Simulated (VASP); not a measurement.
Here is a VASP 6.6.1 calculation.

Contents of INCAR:

```
SYSTEM = Li2O
PREC     = Accurate       ! precision mode
ENCUT    = 520            ! plane-wave cutoff, eV
EDIFF    = 1E-6           ! SCF threshold, eV
ISMEAR   = 0              ! smearing method
SIGMA    = 0.1            ! smearing width, eV
LREAL    = .False.        ! projectors in reciprocal space
LASPH    = .True.         ! aspherical terms in the spheres
NELM     = 100            ! most SCF steps
ALGO     = Normal         ! electronic algorithm
ISIF     = 2              ! what is computed and relaxed
LWAVE    = .False.        ! write WAVECAR
LCHARG   = .False.        ! write CHGCAR
GGA      = PS             ! functional
NBANDS   = 13             ! bands
```

The input KPOINTS:

```
Automatic mesh
0
Gamma
  6 6 6
  0 0 0
```

File POSCAR:

```
Li2O
1.0
    1.6384812589      0.9459775959      4.4998726808
   -1.6384812589      0.9459775959      4.4998726808
    0.0000000000     -1.8919551918      4.4998726808
Li O
2 1
Direct
    0.2618010000      0.2618010000      0.2618010000
    0.7381990000      0.7381990000      0.7381990000
    0.0000000000      0.0000000000      0.0000000000
```

Potentials or basis: VASP PAW PBE potentials, release 64 (Li_sv, O).

Command:

```bash
$ cat potpaw_PBE.64/Li_sv/POTCAR potpaw_PBE.64/O/POTCAR > POTCAR
$ mpirun -np 1 vasp_std > vasp.out
```

Task: Predict the largest force.

Result: 1.667 eV/Å.

Task: Predict the band gap on the k mesh.

Result: 0.16 eV, direct.

Forces in eV/Å, atoms in the order of the input:
```
Li   0.000  0.000  1.667
Li   0.000  0.000 -1.667
O    0.000  0.000  0.000
```

Caveat: the cell differs from its parent crystal (Rb replaced by Li, lengths x 0.782, strained); the PAW data sets were made with another functional, which shifts forces and pressure a little.

Cost: the PBEsol single point behind this (3 atoms in its input) took 26 s of wall time on one MPI rank of Intel Xeon Platinum 8259CL (Skylake/Cascade Lake). The host was shared with other jobs.
